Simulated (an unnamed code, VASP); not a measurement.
## Two plane-wave programs on BaTiO3

File INCAR:

```
SYSTEM = BaTiO3
  PREC = Accurate
  ENCUT = 520
  EDIFF = 1E-6
  ISMEAR = 0
  SIGMA = 0.05
  LREAL = .FALSE.
  LASPH = .TRUE.
  NELM = 150
  ALGO = Normal
  ISIF = 2
  LWAVE = .FALSE.
  LCHARG = .FALSE.
  LMAXMIX = 4
  LDAU = .TRUE.
  LDAUTYPE = 2
  LDAUL = -1 2 -1
  LDAUU = 0 4 0
  LDAUJ = 0 0 0
  LDAUPRINT = 1
  GGA = PE
  NBANDS = 28
```

KPOINTS

```
regular mesh
0
G
  6 6 6
  0 0 0
```

The input POSCAR:

```
BaTiO3
1.0
    4.0082194129      0.0000000000      0.0000000000
    0.0000000000      2.8732814832      2.8859184405
    0.0000000000     -2.8732814832      2.8859184405
Ba Ti O
1 1 3
Direct
    0.0000000000      0.0080771898      0.0080771898
    0.5000000000      0.5197092923      0.5197092923
    0.0000000000      0.4134905969      0.4917982745
    0.5000000000      0.4938075436      0.9829991481
    0.5000000000      0.9829991481      0.4938075436
```

Input for the unnamed code:

```yaml
crystal:
  lattice:
    - [4.0082193262, 0.0, 0.0]
    - [0.0, 2.8732815214, 2.8859185184]
    - [0.0, -2.8732815214, 2.8859185184]
  atoms:
    - { symbol: Ba, position: [0.0, 0.0080772002, 0.0080772002] }
    - { symbol: Ti, position: [0.5, 0.5197092998, 0.5197092998] }
    - { symbol: O, position: [0.0, 0.4134905876, 0.4917982642] }
    - { symbol: O, position: [0.5, 0.4938075461, 0.9829991384] }
    - { symbol: O, position: [0.5, 0.9829991384, 0.4938075461] }
basis:
  ecutwfc: 420
kpoints:
  mp_grid: { grid: [6, 6, 6] }
hamiltonian:
  xc: pbe
  hubbard: { sites: [{ species: Ti, l: d, u_eff: 4.0 }] }
scf:
  occupations: { method: gaussian, width: 0.05 }
output:
  forces: true
  stress: true
  eigenvalues: true
```

Alike in both runs: task single point; functional PBE; k mesh 6 × 6 × 6; occupations gaussian, width 0.05 eV; no spin polarisation; Hubbard terms Ti d U = 4.0 eV.

|  | VASP | unnamed code |
| --- | --- | --- |
| version | VASP 6.6.1 | unnamed code |
| potentials or method | VASP PAW PBE potentials, release 64 (Ba_sv, Ti_sv, O) | scalar-relativistic, plane waves, PAW |
| plane-wave cutoff (eV) | 520 | 420 |
| valence electrons in the cell | 40 | 40 |

VASP gave:

```
gap on the k mesh at the Fermi level (eV)                     : 2.45
least direct gap on the mesh (eV)                             : 2.84
pressure (GPa)                                                : 3.8
traceless stress, the component that is largest in VASP (GPa) : -2.05
rms of the force components (eV/Å)                            : 0.603
```

Problem. Estimate the unnamed code's values.

Solution. gap on the k mesh at the Fermi level (eV): 2.48; least direct gap on the mesh (eV): 2.87; pressure (GPa): 0.3; traceless stress, the component that is largest in VASP (GPa): -1.48; rms of the force components (eV/Å): 0.573.

The programs project onto different local orbitals, so the same U acts differently, and such runs can settle in different states. Atom by atom the forces differ by 0.223 eV/Å (rms over components).

Neither program's run includes spin-orbit coupling.

Cost of the runs:

- unnamed code: 15 s of wall time on 2 threads of an Intel Xeon Platinum 8259CL (Skylake/Cascade Lake), started by `dft run input.yaml --threads 2 --pin off --max-ram 5120MiB --backend cpu --events-out ev --progress --plain --runs-dir out`.

Each run was timed once on a shared host, so it is rough. A time includes anything else that the run computed. The unnamed code was a development build. These times show the scale of the cost.
